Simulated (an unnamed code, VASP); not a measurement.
**Te2Mo: VASP beside the unnamed code**

The input INCAR:

```
SYSTEM = Te2Mo
PREC = Accurate
ENCUT = 520
EDIFF = 1E-6
ISMEAR = -1
SIGMA = 0.05
LREAL = .False.
LASPH = .True.
NELM = 150
ALGO = Normal
ISIF = 2
LWAVE = .False.
LCHARG = .False.
LMAXMIX = 4
LDAU = .True.
LDAUTYPE = 2
LDAUL = -1 2
LDAUU = 0 6
LDAUJ = 0 0
LDAUPRINT = 1
GGA = PS
NBANDS = 35
```

Contents of KPOINTS:

```
Automatic mesh
0
Gamma
  9 9 2
  0 0 0
```

POSCAR

```
Te2Mo
1.0
    3.5182000000      0.0000000000      0.0000000000
   -1.7591000000      3.0468505756      0.0000000000
    0.0000000000      0.0000000000     13.9736000000
Te Mo
4 2
Direct
    0.6666666667      0.3333333333      0.3790000000
    0.3333333333      0.6666666667      0.8790000000
    0.6666666667      0.3333333333      0.1210000000
    0.3333333333      0.6666666667      0.6210000000
    0.6666666667      0.3333333333      0.7500000000
    0.3333333333      0.6666666667      0.2500000000
```

File input.yaml:

```yaml
crystal:
  lattice:
    - [3.5182, 0.0, 0.0]
    - [-1.7591, 3.0468505756, 0.0]
    - [0.0, 0.0, 13.9736]
  atoms:
    - { symbol: Te, position: [0.6666666667, 0.3333333333, 0.379] }
    - { symbol: Te, position: [0.3333333333, 0.6666666667, 0.879] }
    - { symbol: Te, position: [0.6666666667, 0.3333333333, 0.121] }
    - { symbol: Te, position: [0.3333333333, 0.6666666667, 0.621] }
    - { symbol: Mo, position: [0.6666666667, 0.3333333333, 0.75] }
    - { symbol: Mo, position: [0.3333333333, 0.6666666667, 0.25] }
hamiltonian:
  xc: pbesol
  pseudopotentials: { kind: paw }
  hubbard: { sites: [{ species: Mo, l: d, u_eff: 6.0 }] }
kpoints:
  mp_grid: { grid: [9, 9, 2] }
scf:
  occupations: { method: fermi_dirac, width: 0.05 }
  n_extra_bands: 15
output:
  forces: true
  stress: true
  eigenvalues: true
  dos: { projected: true, de: 0.05, nscf_kmesh: { grid: [14, 14, 3] } }
  write_density: true
  write_potential: true
  elf: true
  volumetric_format: npy
```

Alike in both runs: functional PBEsol; k mesh 9 × 9 × 2; occupations fermi-dirac, width 0.05 eV; no spin polarisation; Hubbard terms Mo d U = 6.0 eV.

|  | VASP | unnamed code |
| --- | --- | --- |
| version | VASP 6.6.1 | unnamed code |
| potentials or method | VASP PAW PBE potentials, release 64 (Te, Mo_sv) | unnamed-code PAW |
| plane-wave cutoff (eV) | 520 | 420 |
| valence electrons in the cell | 52 | 92 |
| task | single point | projected density of states |

```tsv
	VASP	unnamed code	unnamed code less VASP
gap on the k mesh at the Fermi level (eV)	0.73	0.70	-0.038
least direct gap on the mesh (eV)	1.04	0.78	-0.254
pressure (GPa)	1.1	-1.8	-2.91
traceless stress, the component that is largest in VASP (GPa)	0.97	0.02	-0.954
rms of the force components (eV/Å)	0.124	0.097	-0.0277
```

VASP's potentials were made for PBE, not for PBEsol. The programs project onto different local orbitals, so the same U acts differently, and such runs can settle in different states. Atom by atom the forces differ by 0.221 eV/Å (rms over components). VASP's potentials hold 52 valence electrons a cell and the unnamed code's 92, so a difference there can come from the potentials and not from the codes.

Spin-orbit coupling is off throughout. Noted on the unnamed code's run: odd divisions of the mesh miss points on the zone boundary, where band edges often lie, so the gap on the mesh can be too wide.

How long it took:

|  | VASP | unnamed code |
| --- | --- | --- |
| wall time | not given | 28 s |
| run on | 1 core | 1 thread |
| processor | AMD EPYC 9R45 (Zen 5) | Intel Xeon at 2.3 GHz |
| launch command | `mpirun -np 1 vasp_std > vasp.out` | `dft run input.yaml --threads 1 --pin off --max-ram 3584MiB --backend cpu --events-out ev --progress --plain --runs-dir out` |

Each time is that of a single run on a shared host, so it is rough. A run may also have computed things that aren't shown. The unnamed code was a development build. These times show the scale of the cost.
